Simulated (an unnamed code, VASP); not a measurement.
# One calculation of Pb, two programs

```
CELL_PARAMETERS angstrom
0.00000 2.49141 2.49141
2.49141 0.00000 2.49141
2.49141 2.49141 0.00000
ATOMIC_POSITIONS crystal
Pb 0.00000 0.00000 0.00000
```

Alike in both runs: task single point; functional HSE06; k mesh 5 × 5 × 5; occupations fermi-dirac, width 0.05 eV; no spin polarisation.

|  | VASP | unnamed code |
| --- | --- | --- |
| version | VASP 6.6.1 | unnamed code |
| potentials or method | VASP PAW PBE potentials, release 64 (Pb_d) | unnamed-code PAW |
| plane-wave cutoff (eV) | 520 | 420 |
| valence electrons in the cell | 14 | 14 |

```tsv
	VASP	unnamed code	unnamed code less VASP
gap on the k mesh at the Fermi level (eV)	none	none	-
pressure (GPa)	-0.5	-0.5	+0.07
```

A gap of «none» marks a metal or a gap that the smearing closes.

The k mesh is coarse, so the values compare programs but aren't converged. Neither program's run includes spin-orbit coupling.

Cost of the runs:

|  | VASP | unnamed code |
| --- | --- | --- |
| wall time | not given | 5.4 s |
| run on | 1 core | 2 threads |
| processor | Intel Xeon Platinum 8259CL (Skylake/Cascade Lake) | AMD EPYC 9R14 (Zen 4) |
| launch command | `mpirun -np 1 vasp_std > vasp.out` | `dft run input.yaml --threads 2 --pin off --max-ram 5632MiB --backend cpu --events-out ev --progress --plain --runs-dir out` |

Each time is that of a single run on a host shared with other jobs, which can slow it. A run may also have computed things that aren't shown. The unnamed code was a development build. These times show the scale of the cost.
